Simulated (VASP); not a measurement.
# WS2 (P6_3/mmc) in VASP: single point with PBE

Aim: the single point of WS2 with PBE.

All numbers are computed with VASP 6.6.1; they aren't measurements. Logs are shortened: lines on timing, memory, paths and dates and some standing lists are left out, and cuts for length are marked.

### Step 1. The cell of the first run

Symmetry: P6_3/mmc, No. 194, hexagonal system. The conventional cell has a = 3.180 Å, b = 3.180 Å, c = 12.500 Å, α = 90.00°, β = 90.00°, γ = 120.00°. Within 3.2 Å of W (site symmetry -6m2) lie 6 S at 2.41 Å and 6 W at 3.18 Å. Within 3.2 Å of S (site symmetry 3m) lie 3 W at 2.41 Å and 7 S at 3.12 to 3.18 Å.

### Step 2. Single point, PBE

INCAR

```
ALGO = Normal
EDIFF = 1E-6
ENCUT = 500
GGA = PE
GGA_COMPAT = False
ISIF = 2
ISMEAR = -1
LASPH = True
LCHARG = False
LREAL = False
LWAVE = False
NBANDS = 35
NELM = 120
PREC = Accurate
SIGMA = 0.15
```

KPOINTS

```
k-points
0
Gamma
  8 8 2
```

POSCAR

```
WS2
1.0
    3.1800000000      0.0000000000      0.0000000000
   -1.5900000000      2.7539610000      0.0000000000
    0.0000000000      0.0000000000     12.5000000000
W S
2 4
Direct
    0.3333330000      0.6666670000      0.2500000000
    0.6666670000      0.3333330000      0.7500000000
    0.3333330000      0.6666670000      0.6250000000
    0.6666670000      0.3333330000      0.1250000000
    0.3333330000      0.6666670000      0.8750000000
    0.6666670000      0.3333330000      0.3750000000
```

Potentials or basis: VASP PAW PBE potentials, release 64 (W_sv, S).

Command:

```bash
$ cat potpaw_PBE.64/W_sv/POTCAR potpaw_PBE.64/S/POTCAR > POTCAR
$ mpirun -np 1 vasp_std > vasp.out
```

OUTCAR:

```text
EDIFF = 1E-6
   ENCUT = 500
   GGA = PE
   ISIF = 2
   ISMEAR = -1
   LASPH = True
   LREAL = False
   NELM = 120
   PREC = Accurate

 ion  position               nearest neighbor table
   1  0.333  0.667  0.250-   4 2.41   6 2.41   4 2.41   6 2.41   4 2.41   6 2.41
   2  0.667  0.333  0.750-   3 2.41   5 2.41   3 2.41   5 2.41   3 2.41   5 2.41
   3  0.333  0.667  0.625-   2 2.41   2 2.41   2 2.41
   4  0.667  0.333  0.125-   1 2.41   1 2.41   1 2.41
   5  0.333  0.667  0.875-   2 2.41   2 2.41   2 2.41
   6  0.667  0.333  0.375-   1 2.41   1 2.41   1 2.41

  LATTYP: Found a hexagonal cell.
 ALAT       =     3.1800000000
 C/A-ratio  =     3.9308176101

  Lattice vectors:

 A1 = (   3.1800000000,   0.0000000000,   0.0000000000)
 A2 = (  -1.5900000000,   2.7539610000,   0.0000000000)
 A3 = (   0.0000000000,   0.0000000000,  12.5000000000)

Analysis of symmetry for initial positions (statically):
=====================================================================
 Subroutine PRICEL returns:
 Original cell was already a primitive cell.

 Routine SETGRP: Setting up the symmetry group for a
 hexagonal supercell.

 Subroutine GETGRP returns: Found 24 space group operations
 (whereof 12 operations were pure point group operations)
 out of a pool of 24 trial point group operations.

The static configuration has the point symmetry D_3d.
 The point group associated with its full space group is D_6h.

Analysis of symmetry for dynamics (positions and initial velocities):
=====================================================================
 Subroutine PRICEL returns:
 Original cell was already a primitive cell.

 Routine SETGRP: Setting up the symmetry group for a
 hexagonal supercell.

 Subroutine GETGRP returns: Found 24 space group operations
 (whereof 12 operations were pure point group operations)
 out of a pool of 24 trial point group operations.

The dynamic configuration has the point symmetry D_3d.
 The point group associated with its full space group is D_6h.

 Subroutine INISYM returns: Found 24 space group operations
 (whereof 12 operations are pure point group operations),
 and found     1 'primitive' translations

----------------------------------------------------------------------------------------

                                     Primitive cell

  volume of cell :     109.4699

  direct lattice vectors                    reciprocal lattice vectors
     3.180000000  0.000000000  0.000000000     0.314465409  0.181556674  0.000000000
    -1.590000000  2.753961000  0.000000000     0.000000000  0.363113348  0.000000000
     0.000000000  0.000000000 12.500000000     0.000000000  0.000000000  0.080000000

  length of vectors
     3.180000000  3.180000187 12.500000000     0.363113370  0.363113348  0.080000000

  position of ions in fractional coordinates (direct lattice)
     0.333333000  0.666667000  0.250000000
     0.666667000  0.333333000  0.750000000
     0.333333000  0.666667000  0.625000000
     0.666667000  0.333333000  0.125000000
     0.333333000  0.666667000  0.875000000
     0.666667000  0.333333000  0.375000000

  ion indices of the primitive-cell ions
   primitive index   ion index
                 1           1
                 2           2
                 3           3
                 4           4
                 5           5
                 6           6

----------------------------------------------------------------------------------------

 KPOINTS: k-points

Automatic generation of k-mesh.
 Grid dimensions read from file:
 generate k-points for:    8    8    2

 Generating k-lattice:

  Cartesian coordinates                     Fractional coordinates (reciprocal lattice)
     0.039308176  0.022694584  0.000000000     0.125000000  0.000000000  0.000000000
     0.000000000  0.045389169  0.000000000     0.000000000  0.125000000  0.000000000
     0.000000000  0.000000000  0.040000000     0.000000000  0.000000000  0.500000000

  Length of vectors
     0.045389171  0.045389169  0.040000000

  Shift w.r.t. Gamma in fractional coordinates (k-lattice)
     0.000000000  0.000000000  0.000000000

 Subroutine IBZKPT returns following result:
 ===========================================

 Found     20 irreducible k-points:

 Following reciprocal coordinates:
            Coordinates               Weight
  0.000000  0.000000  0.000000      1.000000
  0.125000  0.000000  0.000000      6.000000
  0.250000  0.000000  0.000000      6.000000
  0.375000  0.000000  0.000000      6.000000
  0.500000  0.000000  0.000000      3.000000
  0.125000  0.125000  0.000000      6.000000
[... 12 lines left out ...]
  0.250000  0.250000  0.500000      6.000000
  0.375000  0.250000  0.500000      6.000000
   k-points           NKPTS =     20   k-points in BZ     NKDIM =     20   number of bands    NBANDS=     35
   number of dos      NEDOS =    301   number of ions     NIONS =      6
   total plane-waves  NPLWV =  55296
   dimension x,y,z NGX =    24 NGY =   24 NGZ =   96
   dimension x,y,z NGXF=    48 NGYF=   48 NGZF=  192
   ions per type =               2   4
   NGX,Y,Z   is equivalent  to a cutoff of  12.55, 12.55, 12.77 a.u.
   NGXF,Y,Z  is equivalent  to a cutoff of  25.09, 25.09, 25.54 a.u.
 SYSTEM =  unknown system
   PREC   = accura    normal or accurate (medium, high low for compatibility)
   ISTART =      0    job   : 0-new  1-cont  2-samecut
   ICHARG =      2    charge: 1-file 2-atom 10-const
   ISPIN  =      1    spin polarized calculation?
   LNONCOLLINEAR =      F non collinear calculations
   LSORBIT =      F    spin-orbit coupling
   LASPH  =      T    aspherical Exc in radial PAW
   ENCUT  =  500.0 eV  36.75 Ry    6.06 a.u.   5.80  5.80 22.79*2*pi/ulx,y,z
   NELM   =    120;   NELMIN=  2; NELMDL= -5     # of ELM steps
   EDIFF  = 0.1E-05   stopping-criterion for ELM
   LREAL  =      F    real-space projection
   EDIFFG = 0.1E-04   stopping-criterion for IOM
   NSW    =      0    number of steps for IOM
   IBRION =     -1    ionic relax: 0-MD 1-quasi-New 2-CG
   NFREE  =      0    steps in history (QN), initial steepest desc. (CG)
   ISIF   =      2    stress and relaxation
   ISYM   =      2    0-nonsym 1-usesym 2-fastsym
   POTIM  = 0.5000    time-step for ionic-motion
   TEBEG  =    0.0;   TEEND  =   0.0 temperature during run
   PSTRESS=    0.0 pullay stress
   NELECT =      52.0000    total number of electrons
   NUPDOWN=      -1.0000    fix difference up-down
   EMIN   =  10.00;   EMAX   =-10.00  energy-range for DOS
   EFERMI =   0.00;   METHOD = LEGACY
   ISMEAR =    -1;   SIGMA  =   0.15  broadening in eV -4-tet -1-fermi 0-gaus
   EFERMI_NEDOS =   21; number of points for ismear=-14 and -15
   IALGO  =     38    algorithm
   IMIX   =      4    mixing-type and parameters
     AMIX     =   0.40;   BMIX     =  1.00
     AMIX_MAG =   1.60;   BMIX_MAG =  1.00
  volume/ion in A,a.u.               =      18.24       123.12
  Fermi-wavevector in a.u.,A,eV,Ry     =   1.277353  2.413847 22.199687  1.631631
  Thomas-Fermi vector in A             =   2.409957
   LORBIT       =      0    0 simple, 1 ext, 2 COOP (PROOUT), +10 PAW based schemes
   GGA     = PE    functional components
   LHFCALC =     F    Hartree Fock is set to
   AEXX    =    0.0000 exact exchange contribution
   IVDW    =     0    specifies the selected vdW correction
   LEPSILON=     F    determine dielectric tensor
   LRPA    =     F    only Hartree local field effects (RPA)
 non-spin polarized calculation
  energy-cutoff  :      500.00
  volume of cell :      109.47
 maximum number of plane-waves:      2798
 NGX is ok and might be reduce to    24

 number of electron      52.0000006 magnetization

 Free energy of the ion-electron system (eV)
  ---------------------------------------------------
  ext. energy  EPLUGINS =         0.00000000
  ---------------------------------------------------
  free energy    TOTEN  =       -47.28070083 eV

  energy without entropy =      -47.27688180  energy(sigma->0) =      -47.27879132

 E-fermi :   7.5170     XC(G=0): -10.7733

 val. band max:        7.1201109363   @ k =   0.0000   0.0000   0.0000
 cond. band min:       8.3243948382   @ k =   0.2500   0.1250   0.0000
 fundamental gap:      1.2042839019
 Fermi energy:         7.5170001520

 k-point     1 :       0.0000    0.0000    0.0000
  band No.  band energies     occupation
      1     -67.5160      2.00000
      2     -67.5160      2.00000
      3     -31.7554      2.00000
      4     -31.7554      2.00000
      5     -31.6061      2.00000
      6     -31.6061      2.00000
[... 27 lines left out ...]
     34       9.6261      0.00000
     35      11.7522      0.00000

 k-point     2 :       0.1250    0.0000    0.0000
  band No.  band energies     occupation
      1     -67.5135      2.00000
      2     -67.5135      2.00000
      3     -31.7464      2.00000
      4     -31.7463      2.00000
      5     -31.6563      2.00000
      6     -31.6563      2.00000
[... 27 lines left out ...]
     34       9.8621      0.00000
     35      12.8167      0.00000

 k-point     3 :       0.2500    0.0000    0.0000
  band No.  band energies     occupation
      1     -67.5075      2.00000
      2     -67.5075      2.00000
      3     -31.7758      2.00000
      4     -31.7758      2.00000
      5     -31.7245      2.00000
      6     -31.7244      2.00000
[... 27 lines left out ...]
     34      10.7081      0.00000
     35      13.8659      0.00000
[... 571 lines left out ...]
 k-point    19 :       0.2500    0.2500    0.5000
  band No.  band energies     occupation
      1     -67.4991      2.00000
      2     -67.4991      2.00000
      3     -31.8791      2.00000
      4     -31.8791      2.00000
      5     -31.7489      2.00000
      6     -31.7489      2.00000
[... 27 lines left out ...]
     34      11.6266      0.00000
     35      13.4866      0.00000

 k-point    20 :       0.3750    0.2500    0.5000
  band No.  band energies     occupation
      1     -67.4973      2.00000
      2     -67.4973      2.00000
      3     -31.8829      2.00000
      4     -31.8829      2.00000
      5     -31.7877      2.00000
      6     -31.7877      2.00000
[... 27 lines left out ...]
     34      11.7679      0.00000
     35      13.0743      0.00000

------------------------ aborting loop because EDIFF is reached ----------------------------------------

  FORCE on cell =-STRESS in cart. coord.  units (eV):
  Direction    XX          YY          ZZ          XY          YZ          ZX
  --------------------------------------------------------------------------------------
  -------------------------------------------------------------------------------------
  Total        1.1119489      1.1119490      2.3645889      0.0000000      0.0000000      0.0000000
  in kB       16.2742309     16.2742335     34.6075862      0.0000000      0.0000000      0.0000000
  external PRESSURE =      22.3853502 kB  Pullay stress =       0.0000000 kB

 VOLUME and BASIS-vectors are now :
 -----------------------------------------------------------------------------
  energy-cutoff  :      500.00
  volume of cell :      109.47
      direct lattice vectors                 reciprocal lattice vectors
     3.180000000  0.000000000  0.000000000     0.314465409  0.181556674  0.000000000
    -1.590000000  2.753961000  0.000000000     0.000000000  0.363113348  0.000000000
     0.000000000  0.000000000 12.500000000     0.000000000  0.000000000  0.080000000

 POSITION                                       TOTAL-FORCE (eV/Angst)
 -----------------------------------------------------------------------------------
     -0.00000      1.83597      3.12500        -0.000000      0.000000      0.000000
      1.59000      0.91799      9.37500         0.000000     -0.000000      0.000000
     -0.00000      1.83597      7.81250         0.000000     -0.000000     -0.132229
      1.59000      0.91799      1.56250        -0.000000      0.000000     -0.132229
     -0.00000      1.83597     10.93750         0.000000     -0.000000      0.132229
      1.59000      0.91799      4.68750        -0.000000      0.000000      0.132229
 -----------------------------------------------------------------------------------
    total drift:                                0.000632     -0.000365      0.000802

  FREE ENERGIE OF THE ION-ELECTRON SYSTEM (eV)
  ---------------------------------------------------
  free  energy   TOTEN  =       -47.2807008316 eV

  energy  without entropy=      -47.2768818002  energy(sigma->0) =      -47.27879132
```

Wall time 57 s (1 thread of Intel Xeon (Emerald Rapids), shared host); peak memory 0.25 GiB.

Results:

- Free energy: -47.2807 eV
- Pressure: 2.2 GPa
- Largest force: 0.132 eV/Å
- Band gap on the k mesh: 1.20 eV (least direct gap 2.19 eV)

Forces on the atoms (eV/Å):
```
W    0.000  0.000  0.000
W    0.000  0.000  0.000
S    0.000  0.000 -0.132
S    0.000  0.000 -0.132
S    0.000  0.000  0.132
S    0.000  0.000  0.132
```

Stress tensor (GPa, compression positive):
```
1.63 0.00 0.00
0.00 1.63 0.00
0.00 0.00 3.46
```

Levels at points of the mesh, in eV from the valence-band top:
| k point | band 24 | band 25 | band 26 | band 27 | band 28 | band 29 |
| --- | --- | --- | --- | --- | --- | --- |
| (0.00, 0.00, 0.00) | -1.57 | -1.08 | 0.00 | 2.26 | 2.26 | 2.27 |
| (0.50, 0.00, 0.00) | -1.85 | -1.66 | -1.50 | 2.22 | 2.26 | 2.57 |
| (0.00, 0.00, 0.50) | -2.27 | -0.30 | -0.30 | 2.25 | 2.25 | 2.25 |
| (0.50, 0.00, 0.50) | -1.93 | -1.57 | -1.57 | 2.23 | 2.23 | 2.70 |

Caveat: spin-orbit coupling is left out, which moves the levels of the heavy elements; this functional lacks dispersion, which binds layers or chains, so the pressure and a relaxed spacing across them are unreliable. A k mesh can miss the band edges.
